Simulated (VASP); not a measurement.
The system is SbC.

```
Sb C
1.0
     3.39716    0.00000    0.00000
     0.00000    3.39716    0.00000
     0.00000    0.00000    3.82747
Sb C
1 1
Direct
  0.00000 0.00000 0.00000
  0.50000 0.50000 0.50000
```

The cell was generated, and may not be a known phase.

```yaml
Program: VASP 6.6.1
Task: relaxation of cell and atoms
Functional: PBE
Potentials_or_basis: VASP PAW PBE potentials, release 64 (Sb, C)
Cutoff: 600 eV
k_mesh: 6 × 6 × 4
Occupations: gaussian, width 0.1 eV
Spin: no spin polarisation
```

At the start: pressure -16.1 GPa; volume 22.09 Å³/atom.

Question: Where does the relaxation end?

Answer: Over 5 steps the energy falls by 462.0 meV/atom and the volume is 15.46 Å³/atom (-30.0 %); space group P4/mmm (No. 123, to 0.1 Å) before and after.

Step by step:
```tsv
step	energy change (eV)	largest force (eV/Å)	pressure (GPa)	volume (Å³)
1	0.0000	0.0000	-16.15	44.17
2	-0.8871	0.0000	-0.52	31.41
3	-0.8879	0.0000	0.20	31.16
4	-0.9224	0.0000	0.00	30.96
5	-0.9239	0.0000	0.00	30.91
```

Final structure:
```
Sb C
1.0
     3.08429    0.00000    0.00000
     0.00000    3.08429    0.00000
     0.00000    0.00000    3.24959
Sb C
1 1
Cartesian
  0.0000 0.0000 0.0000
  1.5421 1.5421 1.6248
```

Caveat: the k points lie up to 0.48 Å⁻¹ apart in the final cell; the volume moved by over 15 % at a fixed basis, so the end points are rough; the highest band is partly filled, so the run has too few bands.

Cost: the PBE cell relaxation behind this (2 atoms in its input) needed 33 s (wall time) on one MPI rank of Intel Xeon 8481C. The command was `mpirun -np 1 vasp_std > vasp.out`. The host was shared, so the time is rough.
